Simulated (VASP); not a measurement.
Input of a VASP 6.6.1 run:

The input INCAR:

```
  PREC = Accurate
  ENCUT = 520
  EDIFF = 1E-6
  ISMEAR = 0
  SIGMA = 0.1
  LREAL = F
  LASPH = T
  NELM = 80
  ALGO = Fast
  ISIF = 2
  LWAVE = F
  LCHARG = F
  GGA = PS
  NBANDS = 11
```

File KPOINTS:

```
regular mesh
0
Gamma
  18 18 18
```

Contents of POSCAR:

```
Ca
1.0
   -2.1626918939      2.1626918939      2.1626918939
    2.1626918939     -2.1626918939      2.1626918939
    2.1626918939      2.1626918939     -2.1626918939
Ca
1
Direct
    0.0000000000      0.0000000000      0.0000000000
```

Potentials or basis: VASP PAW PBE potentials, release 64 (Ca_sv).

The run is started by

```console
$ cat potpaw_PBE.64/Ca_sv/POTCAR > POTCAR
$ mpirun -np 1 vasp_std > vasp.out
```

Question: Predict the band gap on the k mesh.

Answer: Zero (bands 5 and 6 overlap by 0.28 eV).

Question: Predict the pressure.

Answer: 0.0 GPa.

Caveat: the PAW data sets were made with another functional, which shifts forces and pressure a little.

Timing: the PBEsol single point behind this took 83 s of wall time on one MPI rank of Intel Xeon 6975P-C (Granite Rapids). The host was shared with other jobs.
